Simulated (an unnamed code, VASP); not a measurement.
**Two plane-wave programs on TiH4**

```xyz
5
Lattice="2.9750 0.0000 0.0000 -1.4875 2.5765 0.0000 0.0000 0.0000 4.3283" Properties=species:S:1:pos:R:3 pbc="T T T"
Ti    0.0000    0.0000    2.1641
H     0.0000    0.0000    3.9082
H     0.0000    0.0000    0.4201
H     0.0000    1.7176    0.0000
H     1.4875    0.8588    0.0000
```

Alike in both runs: task single point; functional PBE; k mesh 6 × 6 × 4; occupations gaussian, width 0.1 eV; collinear spin.

```csv
,VASP,unnamed code
version,VASP 6.6.1,unnamed code
potentials or method,"VASP PAW PBE potentials, release 64 (Ti_sv, H)","scalar-relativistic, plane waves, PAW"
plane-wave cutoff (eV),520,420
valence electrons in the cell,16,16
```

```csv
,VASP,unnamed code,unnamed code less VASP
gap on the k mesh at the Fermi level (eV),none,none,-
pressure (GPa),-0.5,-0.2,+0.23
"traceless stress, the component that is largest in VASP (GPa)",0.22,0.11,-0.109
net moment per atom (μB),0.00,0.00,0.000
```

A gap of «none» marks a metal or a gap that the smearing closes. The unnamed code's warnings: seeded moment not kept.

The k mesh is coarse, so the values compare programs but aren't converged.

How long it took:

|  | VASP | unnamed code |
| --- | --- | --- |
| wall time | not given | 2.7 s |
| run on | 1 core | 1 thread |
| processor | Intel Xeon 8259CL | Arm Neoverse V2 |
| launch command | `mpirun -np 1 vasp_std > vasp.out` | `dft run input.yaml --threads 1 --pin off --max-ram 2048MiB --backend cpu --events-out ev --progress --plain --runs-dir out` |

Each time is that of a single run on a host shared with other jobs, which can slow it. A run may also have computed things that aren't shown. The unnamed code was a development build.
